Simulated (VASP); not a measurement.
Set up this calculation in VASP 6.6.1, as the native input.

* Task: single point
* Functional: PBEsol
* Potentials or basis: VASP PAW PBE potentials, release 64 (Al, Pt)
* Cutoff: 520 eV
* k mesh: 8 × 8 × 8
* Occupations: gaussian, width 0.15 eV
* Spin: no spin polarisation
* Dipole correction: no
* Further INCAR settings: ALGO = Fast; EDIFF = 1e-07; NBANDS = 36

The structure of AlPt lies in POSCAR:

```
AlPt
1.0
    4.8685043982      0.0000000000      0.0000000000
    0.0000000000      4.8685043982      0.0000000000
    0.0000000000      0.0000000000      4.8685043982
Al Pt
4 4
Direct
    0.8441717379      0.8441717379      0.8441717379
    0.6558282621      0.1558282621      0.3441717379
    0.3441717379      0.6558282621      0.1558282621
    0.1558282621      0.3441717379      0.6558282621
    0.1539828120      0.1539828120      0.1539828120
    0.3460171880      0.8460171880      0.6539828120
    0.6539828120      0.3460171880      0.8460171880
    0.8460171880      0.6539828120      0.3460171880
```

The input as run:

INCAR

```
ALGO = Fast
EDIFF = 1E-7
ENCUT = 520
GGA = PS
ISIF = 2
ISMEAR = 0
LASPH = T
LCHARG = T
LELF = T
LREAL = F
LVHAR = T
LWAVE = F
NBANDS = 36
NELM = 80
PREC = Accurate
SIGMA = 0.15
```

KPOINTS

```
k-points
0
Gamma
  8 8 8
```

Potentials or basis: VASP PAW PBE potentials, release 64 (Al, Pt).

Run with:

```bash
$ cat potpaw_PBE.64/Al/POTCAR potpaw_PBE.64/Pt/POTCAR > POTCAR
$ mpirun -np 1 vasp_std > vasp.out
```

Results of the run:

```
Pressure               : -0.1 GPa
Largest force          : 0.009 eV/Å
Band gap on the k mesh : zero (bands 26 and 27 overlap by 1.15 eV)
```

Caveat: the PAW data sets were made with another functional, which shifts forces and pressure a little; spin-orbit coupling is left out, which moves the levels of the heavy elements.

Wall time 74 s on 1 thread of Intel(R) Xeon(R) 6975P-C (Granite Rapids), on a shared host, peak memory 0.3 GiB.
